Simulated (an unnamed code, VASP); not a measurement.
C: VASP beside the unnamed code

File POSCAR:

```
C
1.0
    0.0000000000      1.7857700261      1.7857700261
    1.7857700261      0.0000000000      1.7857700261
    1.7857700261      1.7857700261      0.0000000000
C
2
Direct
    0.0000000000      0.0000000000      0.0000000000
    0.2500000000      0.2500000000      0.2500000000
```

Contents of INCAR.step1:

```
SYSTEM = C
PREC = Accurate ; ENCUT = 520
EDIFF = 1E-5 ; ISMEAR = -1
SIGMA = 0.01 ; LREAL = .False.
LASPH = .True. ; NELM = 80
ALGO = Normal ; ISIF = 2
LWAVE = .True. ; LCHARG = .False.
GGA = PE ; NBANDS = 11
```

Contents of INCAR.step2:

```
SYSTEM = C
PREC = Accurate ; ENCUT = 520
EDIFF = 1E-6 ; ISMEAR = -1
SIGMA = 0.01 ; LREAL = .False.
LASPH = .True. ; NELM = 80
ALGO = Normal ; ISIF = 2
LWAVE = .False. ; LCHARG = .False.
GGA = PE ; LHFCALC = .True.
HFSCREEN = 0.2079 ; PRECFOCK = Normal
ISTART = 1 ; NBANDS = 11
```

Contents of KPOINTS:

```
regular mesh
0
Gamma
  9 9 9
  0 0 0
```

Input for the unnamed code:

```yaml
crystal:
  lattice:
    - [0.0, 1.7857700261, 1.7857700261]
    - [1.7857700261, 0.0, 1.7857700261]
    - [1.7857700261, 1.7857700261, 0.0]
  atoms:
    - { symbol: C, position: [0.0, 0.0, 0.0] }
    - { symbol: C, position: [0.25, 0.25, 0.25] }
basis:
  ecutwfc: 420
  xc_grid: 2
hamiltonian:
  xc: hse06
  pseudopotentials: { kind: paw, paw: { folder: soft_1 } }
kpoints:
  mp_grid: { grid: [9, 9, 9] }
scf:
  occupations: { method: fermi_dirac, width: 0.01 }
  max_iter: 150
output:
  forces: true
  stress: true
checkpoint:
  write: "../hse06.run"
  compress: false
  write_wavefunctions: false
  write_every: 100000
```

Alike in both runs: task single point; functional HSE06; k mesh 9 × 9 × 9; occupations fermi-dirac, width 0.01 eV; no spin polarisation.

|  | VASP | unnamed code |
| --- | --- | --- |
| version | VASP 6.6.1 | unnamed code |
| potentials or method | VASP PAW PBE potentials, release 64 (C) | plane-wave PAW DFT |
| plane-wave cutoff (eV) | 520 | 420 |
| valence electrons in the cell | 8 | 8 |

The unnamed code gave:

```
gap on the k mesh at the Fermi level (eV) : 5.31
pressure (GPa)                            : -10.0
```

Question: Which values does VASP return?

Answer: gap on the k mesh at the Fermi level (eV): 5.30; pressure (GPa): -9.1.

The unnamed code's warnings: stress exchange threshold loose, stress scf threshold loose.

Time and hardware:

|  | VASP | unnamed code |
| --- | --- | --- |
| wall time | not given | 7.1 s |
| run on | 1 core | 2 threads |
| processor | Intel Xeon Platinum 8488C (Sapphire Rapids) | AMD EPYC 7R13 (Zen 3) |
| GPUs | none | 1 NVIDIA H100 GPU |
| launch command | `mpirun -np 1 vasp_std > vasp.out` | not recorded |

Each run was timed once on a host shared with other jobs, which can slow it. A run may also have computed things that aren't shown. The unnamed code was a development build.
